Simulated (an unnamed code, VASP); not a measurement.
**One calculation of AlN, two programs**

```
Al N
1.0
    -1.63784    2.83682    0.00000
     0.00000    0.00000    4.10063
     4.91352    2.83682    0.00000
Al N
4 4
Cartesian
  0.6200 2.2632 3.0755
  1.6378 4.7280 3.0755
  1.6378 0.9456 1.0252
  3.2757 3.7824 1.0252
  0.0000 1.8912 1.0252
  1.6378 4.7280 1.0252
  1.6378 0.9456 3.0755
  3.2757 3.7824 3.0755
```

Alike in both runs: task single point; functional LDA; k mesh 8 × 6 × 4; occupations gaussian, width 0.05 eV; no spin polarisation.

|  | VASP | unnamed code |
| --- | --- | --- |
| version | VASP 6.6.1 | unnamed code |
| potentials or method | VASP PAW LDA potentials, release 64 (Al, N_h) | scalar-relativistic, plane waves, PAW |
| plane-wave cutoff (eV) | 1330 | 420 |
| valence electrons in the cell | 32 | 32 |

```tsv
	VASP	unnamed code	unnamed code less VASP
gap on the k mesh at the Fermi level (eV)	2.09	2.11	+0.014
least direct gap on the mesh (eV)	2.19	2.18	-0.006
pressure (GPa)	12.1	11.2	-0.83
traceless stress, the component that is largest in VASP (GPa)	-17.16	-16.61	+0.550
rms of the force components (eV/Å)	1.663	1.653	-0.0102
```

The unnamed code warns that its potentials were made for another functional, while VASP's fit it. LDA's correlation is that of Perdew and Zunger in VASP and of Perdew and Wang (1992) in the unnamed code. Atom by atom the forces differ by 0.020 eV/Å (rms over components).

How long it took:

- unnamed code: 11 s of wall time on 2 threads of an Arm Neoverse N1, started by `dft run input.yaml --threads 2 --pin off --max-ram 4096MiB --backend cpu --events-out ev --progress --plain --runs-dir out`.

Each run was timed once on a shared host, so it is rough. A time includes anything else that the run computed. The unnamed code was a development build.
